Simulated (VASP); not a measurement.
# H13ClO6 in VASP: further runs

The runs below take H13ClO6 through single point, with r2SCAN.

Everything below comes from runs of VASP 6.6.1. Logs are shortened: lines on timing, memory, paths and dates and some standing lists are left out, and cuts for length are marked.

## (1) The cell of the first run

The cell holds a disordered packing, 20 atoms: a = 6.136 Å, b = 6.136 Å, c = 6.136 Å, α = 90.00°, β = 90.00°, γ = 90.00°.

## (2) Single point, r2SCAN

File POSCAR:

```
H13ClO6
1.0
    6.1357920000      0.0000000000      0.0000000000
    0.0000000000      6.1357920000      0.0000000000
    0.0000000000      0.0000000000      6.1357920000
O H Cl
6 13 1
Direct
    0.4436754049      0.5648496559      0.8801308780
    0.6272376899      0.3224848561      0.5925885362
    0.4729462798      0.8887687197      0.6450512012
    0.7480696868      0.7985603163      0.2953489949
    0.8748829817      0.9844042953      0.9086194578
    0.4799869357      0.1768638833      0.2112359741
    0.4377755960      0.7050923499      0.7763300972
    0.4900100916      0.4359176452      0.7797852339
    0.7789214497      0.3528802802      0.6294052993
    0.6126022525      0.3021940770      0.4299363473
    0.5238280568      1.0217425884      0.7085474866
    0.5555273060      0.8496865604      0.5073509663
    0.8023903027      0.8919630913      0.1728709187
    0.8032866825      0.6570626905      0.2471074639
    0.9273456467      1.1226423582      0.9463977918
    0.9297088298      0.9427796770      0.7672196189
    0.4857726598      0.0191662299      0.1999904821
    0.3402331761      0.2409631878      0.2102581052
    0.2901825877      0.5336393411     -0.0578572416
    0.0411356839      0.4128399398      0.0909906985
```

File INCAR.step1:

```
SYSTEM = H13ClO6
PREC = Accurate
ENCUT = 520
ISMEAR = -1
SIGMA = 0.05
LREAL = Auto
LASPH = .TRUE.
NELM = 100
NBANDS = 44
GGA = PE
ALGO = Normal
EDIFF = 1E-4
LWAVE = .TRUE.
LCHARG = .FALSE.
```

File INCAR.step2:

```
SYSTEM = H13ClO6
PREC = Accurate
ENCUT = 520
EDIFF = 1E-6
ISMEAR = -1
SIGMA = 0.05
LREAL = Auto
LASPH = .TRUE.
NELM = 100
ALGO = Normal
ISIF = 2
LWAVE = .FALSE.
LCHARG = .FALSE.
METAGGA = R2SCAN
LMIXTAU = .TRUE.
NBANDS = 44
ISTART = 1
```

File KPOINTS:

```
Automatic mesh
0
G
  1 1 1
  0 0 0
```

Potentials or basis: VASP PAW PBE potentials, release 64 (O, H, Cl).

Started as:

```console
cat potpaw_PBE.64/O/POTCAR potpaw_PBE.64/H/POTCAR potpaw_PBE.64/Cl/POTCAR > POTCAR
cp INCAR.step1 INCAR
mpirun -np 1 vasp_gam > vasp.out
cp INCAR.step2 INCAR
mpirun -np 1 vasp_gam > vasp.out
```

OUTCAR:

```text
SYSTEM = H13ClO6
   PREC = Accurate
   ENCUT = 520
   EDIFF = 1E-6
   ISMEAR = -1
   LREAL = Auto
   LASPH = .TRUE.
   NELM = 100
   ISIF = 2
   METAGGA = R2SCAN
   ISTART = 1

 ion  position               nearest neighbor table
   1  0.444  0.565  0.880-  19 1.03   8 1.04   7 1.07
   2  0.627  0.322  0.593-   9 0.98  10 1.01
   3  0.473  0.889  0.645-  11 0.96  12 1.01   7 1.40
   4  0.748  0.799  0.295-  14 0.98  13 1.00
   5  0.875  0.984  0.909-  15 0.94  16 0.96
   6  0.480  0.177  0.211-  18 0.94  17 0.97
   7  0.438  0.705  0.776-   1 1.07   3 1.40
   8  0.490  0.436  0.780-   1 1.04
   9  0.779  0.353  0.629-   2 0.98
  10  0.613  0.302  0.430-   2 1.01
  11  0.524  0.022  0.709-   3 0.96
  12  0.556  0.850  0.507-   3 1.01
  13  0.802  0.892  0.173-   4 1.00
  14  0.803  0.657  0.247-   4 0.98
  15  0.927  0.123  0.946-   5 0.94
  16  0.930  0.943  0.767-   5 0.96
  17  0.486  0.019  0.200-   6 0.97
  18  0.340  0.241  0.210-   6 0.94
  19  0.290  0.534  0.942-   1 1.03
  20  0.041  0.413  0.091-

  LATTYP: Found a simple cubic cell.
 ALAT       =     6.1357920000

  Lattice vectors:

 A1 = (   6.1357920000,   0.0000000000,   0.0000000000)
 A2 = (   0.0000000000,   6.1357920000,   0.0000000000)
 A3 = (   0.0000000000,   0.0000000000,   6.1357920000)

Analysis of symmetry for initial positions (statically):
=====================================================================
 Subroutine PRICEL returns:
 Original cell was already a primitive cell.

 Routine SETGRP: Setting up the symmetry group for a
 simple cubic supercell.

 Subroutine GETGRP returns: Found  1 space group operations
 (whereof  1 operations were pure point group operations)
 out of a pool of 48 trial point group operations.

The static configuration has the point symmetry C_1 .

Analysis of symmetry for dynamics (positions and initial velocities):
=====================================================================
 Subroutine PRICEL returns:
 Original cell was already a primitive cell.

 Routine SETGRP: Setting up the symmetry group for a
 simple cubic supercell.

 Subroutine GETGRP returns: Found  1 space group operations
 (whereof  1 operations were pure point group operations)
 out of a pool of 48 trial point group operations.

The dynamic configuration has the point symmetry C_1 .

 Subroutine INISYM returns: Found  1 space group operations
 (whereof  1 operations are pure point group operations),
 and found     1 'primitive' translations

----------------------------------------------------------------------------------------

                                     Primitive cell

  volume of cell :     231.0000

  direct lattice vectors                    reciprocal lattice vectors
     6.135792000  0.000000000  0.000000000     0.162978145  0.000000000  0.000000000
     0.000000000  6.135792000  0.000000000     0.000000000  0.162978145  0.000000000
     0.000000000  0.000000000  6.135792000     0.000000000  0.000000000  0.162978145

  length of vectors
     6.135792000  6.135792000  6.135792000     0.162978145  0.162978145  0.162978145

  position of ions in fractional coordinates (direct lattice)
     0.443675405  0.564849656  0.880130878
     0.627237690  0.322484856  0.592588536
     0.472946280  0.888768720  0.645051201
     0.748069687  0.798560316  0.295348995
     0.874882982  0.984404295  0.908619458
     0.479986936  0.176863883  0.211235974
[... 12 lines left out ...]
     0.290182588  0.533639341  0.942142758
     0.041135684  0.412839940  0.090990699

  ion indices of the primitive-cell ions
   primitive index   ion index
                 1           1
                 2           2
                 3           3
                 4           4
                 5           5
                 6           6
[... 12 lines left out ...]
                19          19
                20          20

----------------------------------------------------------------------------------------

 KPOINTS: Automatic mesh

Automatic generation of k-mesh.
 Grid dimensions read from file:
 generate k-points for:    1    1    1

 Generating k-lattice:

  Cartesian coordinates                     Fractional coordinates (reciprocal lattice)
     0.162978145  0.000000000  0.000000000     1.000000000  0.000000000  0.000000000
     0.000000000  0.162978145  0.000000000     0.000000000  1.000000000  0.000000000
     0.000000000  0.000000000  0.162978145     0.000000000  0.000000000  1.000000000

  Length of vectors
     0.162978145  0.162978145  0.162978145

  Shift w.r.t. Gamma in fractional coordinates (k-lattice)
     0.000000000  0.000000000  0.000000000

 Subroutine IBZKPT returns following result:
 ===========================================

 Found      1 irreducible k-points:

 Following reciprocal coordinates:
            Coordinates               Weight
  0.000000  0.000000  0.000000      1.000000
   k-points           NKPTS =      1   k-points in BZ     NKDIM =      1   number of bands    NBANDS=     44
   number of dos      NEDOS =    301   number of ions     NIONS =     20
   total plane-waves  NPLWV = 110592
   dimension x,y,z NGX =    48 NGY =   48 NGZ =   48
   dimension x,y,z NGXF=    96 NGYF=   96 NGZF=   96
   ions per type =               6  13   1
   NGX,Y,Z   is equivalent  to a cutoff of  13.01, 13.01, 13.01 a.u.
   NGXF,Y,Z  is equivalent  to a cutoff of  26.01, 26.01, 26.01 a.u.
 SYSTEM =  H13ClO6
   PREC   = accura    normal or accurate (medium, high low for compatibility)
   ISTART =      1    job   : 0-new  1-cont  2-samecut
   ICHARG =      0    charge: 1-file 2-atom 10-const
   ISPIN  =      1    spin polarized calculation?
   LNONCOLLINEAR =      F non collinear calculations
   LSORBIT =      F    spin-orbit coupling
   LASPH  =      T    aspherical Exc in radial PAW
   ENCUT  =  520.0 eV  38.22 Ry    6.18 a.u.  11.41 11.41 11.41*2*pi/ulx,y,z
   NELM   =    100;   NELMIN=  2; NELMDL=  0     # of ELM steps
   EDIFF  = 0.1E-05   stopping-criterion for ELM
   LREAL  =      T    real-space projection
   EDIFFG = 0.1E-04   stopping-criterion for IOM
   NSW    =      0    number of steps for IOM
   IBRION =     -1    ionic relax: 0-MD 1-quasi-New 2-CG
   NFREE  =      0    steps in history (QN), initial steepest desc. (CG)
   ISIF   =      2    stress and relaxation
   ISYM   =      2    0-nonsym 1-usesym 2-fastsym
   POTIM  = 0.5000    time-step for ionic-motion
   TEBEG  =    0.0;   TEEND  =   0.0 temperature during run
   PSTRESS=    0.0 pullay stress
   NELECT =      56.0000    total number of electrons
   NUPDOWN=      -1.0000    fix difference up-down
   EMIN   =  10.00;   EMAX   =-10.00  energy-range for DOS
   EFERMI =   0.00;   METHOD = LEGACY
   ISMEAR =    -1;   SIGMA  =   0.05  broadening in eV -4-tet -1-fermi 0-gaus
   EFERMI_NEDOS =   21; number of points for ismear=-14 and -15
   IALGO  =     38    algorithm
   IMIX   =      4    mixing-type and parameters
     AMIX     =   0.40;   BMIX     =  1.00
     AMIX_MAG =   1.60;   BMIX_MAG =  1.00
  volume/ion in A,a.u.               =      11.55        77.94
  Fermi-wavevector in a.u.,A,eV,Ry     =   1.020783  1.929001 14.177250  1.041998
  Thomas-Fermi vector in A             =   2.154372
   LORBIT       =      0    0 simple, 1 ext, 2 COOP (PROOUT), +10 PAW based schemes
   METAGGA = R2SCAN    functional components
   LHFCALC =     F    Hartree Fock is set to
   AEXX    =    0.0000 exact exchange contribution
   IVDW    =     0    specifies the selected vdW correction
   LEPSILON=     F    determine dielectric tensor
   LRPA    =     F    only Hartree local field effects (RPA)
 non-spin polarized calculation
  energy-cutoff  :      520.00
  volume of cell :      231.00
 maximum number of plane-waves:      3118
 NGX is ok and might be reduce to    48

 number of electron      56.0000004 magnetization

 Free energy of the ion-electron system (eV)
  ---------------------------------------------------
  ext. energy  EPLUGINS =         0.00000000
  ---------------------------------------------------
  free energy    TOTEN  =      -105.40734716 eV

  energy without entropy =     -105.40734716  energy(sigma->0) =     -105.40734716

 E-fermi :  -2.3947     XC(G=0):  -6.8568

 val. band max:       -3.6743310788   @ k =   0.0000   0.0000   0.0000
 cond. band min:       1.4097574842   @ k =   0.0000   0.0000   0.0000
 fundamental gap:      5.0840885629
 Fermi energy:        -2.3947257699

 k-point     1 :       0.0000    0.0000    0.0000
  band No.  band energies     occupation
      1     -25.0536      2.00000
      2     -23.9209      2.00000
      3     -23.7346      2.00000
      4     -23.5839      2.00000
      5     -23.4252      2.00000
      6     -23.0064      2.00000
[... 32 lines left out ...]
     39       7.6816      0.00000
     40       7.8214      0.00000
 [bands above 40 left out]

------------------------ aborting loop because EDIFF is reached ----------------------------------------

  FORCE on cell =-STRESS in cart. coord.  units (eV):
  Direction    XX          YY          ZZ          XY          YZ          ZX
  --------------------------------------------------------------------------------------
  -------------------------------------------------------------------------------------
  Total       -0.4074185      1.2043065     -4.1556138      1.2158493     -0.9669689      1.8290449
  in kB       -2.8257869      8.3528698    -28.8226476      8.4329293     -6.7067359     12.6859518
  external PRESSURE =      -7.7651882 kB  Pullay stress =       0.0000000 kB

 VOLUME and BASIS-vectors are now :
 -----------------------------------------------------------------------------
  energy-cutoff  :      520.00
  volume of cell :      231.00
      direct lattice vectors                 reciprocal lattice vectors
     6.135792000  0.000000000  0.000000000     0.162978145  0.000000000  0.000000000
     0.000000000  6.135792000  0.000000000     0.000000000  0.162978145  0.000000000
     0.000000000  0.000000000  6.135792000     0.000000000  0.000000000  0.162978145

 POSITION                                       TOTAL-FORCE (eV/Angst)
 -----------------------------------------------------------------------------------
      2.72230      3.46580      5.40030        -0.910421     -0.813001     -0.683125
      3.84860      1.97870      3.63600         0.667877      0.102925     -0.410873
      2.90190      5.45330      3.95790        -0.478781     -1.396931     -1.222536
      4.59000      4.89980      1.81220         0.228149      0.429643     -0.664781
      5.36810      6.04010      5.57510        -0.913790     -1.934219     -0.569112
      2.94510      1.08520      1.29610         2.178214     -0.244622      0.059242
[... 12 lines left out ...]
      1.78050      3.27430      5.78079         0.650354     -0.154015     -0.015286
      0.25240      2.53310      0.55830         0.027568      0.175941      0.024477
 -----------------------------------------------------------------------------------
    total drift:                               -0.000788     -0.001602     -0.009805

  FREE ENERGIE OF THE ION-ELECTRON SYSTEM (eV)
  ---------------------------------------------------
  free  energy   TOTEN  =      -105.4073471595 eV

  energy  without entropy=     -105.4073471594  energy(sigma->0) =     -105.40734716
```

Run time: 100 s. Hardware: 1 thread of Intel Xeon Platinum 8488C (Sapphire Rapids), shared host; peak memory 0.33 GiB.

Results:

- Free energy: -105.4073 eV
- Pressure: -0.8 GPa
- Largest force: 2.246 eV/Å

Forces in eV/Å, atoms in the order of the input:
```
O   -0.910 -0.813 -0.683
O    0.668  0.103 -0.411
O   -0.479 -1.397 -1.223
O    0.228  0.430 -0.665
O   -0.914 -1.934 -0.569
O    2.178 -0.245  0.059
H    0.504  0.125  0.226
H   -0.086  1.120  0.459
H   -0.461 -0.091 -0.239
H   -0.187 -0.273  0.883
H    0.610  0.426 -0.141
H   -0.164  0.657  1.102
H   -0.351 -0.608  0.625
H   -0.101  0.046  0.166
H    0.923  2.018  0.349
H    0.050  0.052  0.215
H   -0.510  0.384  0.086
H   -1.678 -0.022 -0.249
H    0.650 -0.154 -0.015
Cl   0.028  0.176  0.024
```

Stress tensor (GPa, compression positive):
```
-0.28  0.84  1.27
 0.84  0.84 -0.67
 1.27 -0.67 -2.88
```

Levels at points of the mesh, in eV from the Fermi level:
```
           k point  band 26  band 27  band 28  band 29  band 30  band 31
(0.00, 0.00, 0.00)    -1.54    -1.38    -1.28     3.80     6.69     7.37
```

Caveat: the k points lie up to 1.02 Å⁻¹ apart, too coarse for converged energies, forces and pressures; the PAW data sets were made with another functional, which shifts forces and pressure a little.

## (3) Single point, r2SCAN

File POSCAR:

```
H13ClO6
1.0
    6.1357920000      0.0000000000      0.0000000000
    0.0000000000      6.1357920000      0.0000000000
    0.0000000000      0.0000000000      6.1357920000
O H Cl
6 13 1
Direct
    0.4348093938      0.5610196695      0.8778165883
    0.6231795341      0.3217514544      0.5996780856
    0.4723106650      0.8893391432      0.6470884280
    0.7606353018      0.7985603163      0.2922361123
    0.8725686920      0.9881527927      0.9123842529
    0.4872720588      0.1808405500      0.2040323401
    0.4507486564      0.7080911478      0.8021132398
    0.4839147090      0.4511561018      0.7709355206
    0.7797689361      0.3259236949      0.6327952447
    0.5894593559      0.2461295950      0.4672094491
    0.5371596690      1.0027067410      0.7342491401
    0.5710265276      0.8422710548      0.5370455843
    0.8214424479      0.8444060685      0.1453765056
    0.7890423926      0.6449371165      0.2990648966
    0.9501951826      1.1242069483      0.9359671905
    0.9379229283      0.9060769987      0.7966697698
    0.5110668680      0.0219857518      0.2015713701
    0.3383589274      0.2232148678      0.1855995118
    0.3047365360      0.5282447645     -0.0402881975
    0.0356596182      0.4079179998      0.0890675564
```

File INCAR.step1:

```
PREC     = Accurate       # precision mode
ENCUT    = 520            # plane-wave cutoff, eV
ISMEAR   = -1             # smearing method
SIGMA    = 0.05           # smearing width, eV
LREAL    = Auto         
LASPH    = True           # aspherical terms in the spheres
NELM     = 80             # most SCF steps
NBANDS   = 44             # bands
GGA      = PE             # functional
ALGO     = Normal         # electronic algorithm
EDIFF    = 1E-4           # SCF threshold, eV
LWAVE    = True           # write WAVECAR
LCHARG   = False          # write CHGCAR
```

File INCAR.step2:

```
PREC     = Accurate       # precision mode
ENCUT    = 520            # plane-wave cutoff, eV
EDIFF    = 1E-6           # SCF threshold, eV
ISMEAR   = -1             # smearing method
SIGMA    = 0.05           # smearing width, eV
LREAL    = Auto         
LASPH    = True           # aspherical terms in the spheres
NELM     = 80             # most SCF steps
ALGO     = Normal         # electronic algorithm
ISIF     = 2              # what is computed and relaxed
LWAVE    = False          # write WAVECAR
LCHARG   = False          # write CHGCAR
METAGGA  = R2SCAN         # meta-GGA
LMIXTAU  = True         
NBANDS   = 44             # bands
ISTART   = 1
```

File KPOINTS:

```
Automatic mesh
0
Gamma
  1 1 1
```

Potentials or basis: VASP PAW PBE potentials, release 64 (O, H, Cl).

Started as:

```console
cat potpaw_PBE.64/O/POTCAR potpaw_PBE.64/H/POTCAR potpaw_PBE.64/Cl/POTCAR > POTCAR
cp INCAR.step1 INCAR
mpirun -np 1 vasp_gam > vasp.out
cp INCAR.step2 INCAR
mpirun -np 1 vasp_gam > vasp.out
```

Run time: 100 s. Hardware: 1 thread of Intel Xeon Platinum 8488C (Sapphire Rapids), shared host; peak memory 0.33 GiB.

Results (log left out):

| Item | Value |
| --- | --- |
| Free energy | -105.3890 eV |
| Pressure | 1.0 GPa |
| Largest force | 2.172 eV/Å |

Forces on the atoms (eV/Å):
```
O    1.548  0.546 -0.079
O    1.058  0.900  1.670
O   -1.346 -0.300  1.307
O   -0.030  0.608 -0.641
O   -0.649 -0.651 -0.144
O    1.391 -0.832  0.339
H   -0.397  0.550 -0.449
H    0.320 -0.836 -0.393
H   -0.919 -0.251 -0.412
H   -0.116 -0.272 -1.422
H    0.529  0.364 -0.215
H    1.036  0.056 -1.082
H   -0.414 -0.076  1.106
H    0.140 -0.441 -0.185
H    0.267  0.414  0.232
H    0.341  0.016 -0.186
H   -0.470  0.814 -0.029
H   -0.938 -0.230 -0.067
H   -1.623 -0.492  0.702
Cl   0.271  0.113 -0.050
```

Stress tensor (GPa, compression positive):
```
 0.94  0.53 -0.72
 0.53  1.97  0.44
-0.72  0.44  0.11
```

Levels at points of the mesh, in eV from the Fermi level:
```
           k point  band 24  band 25  band 26  band 27  band 28  band 29  band 30  band 31  band 32  band 33
(0.00, 0.00, 0.00)    -2.08    -1.94    -1.47    -1.34    -1.26     3.74     6.60     7.32     7.90     8.24
```

Caveat: the k points lie up to 1.02 Å⁻¹ apart, too coarse for converged energies, forces and pressures; the PAW data sets were made with another functional, which shifts forces and pressure a little.
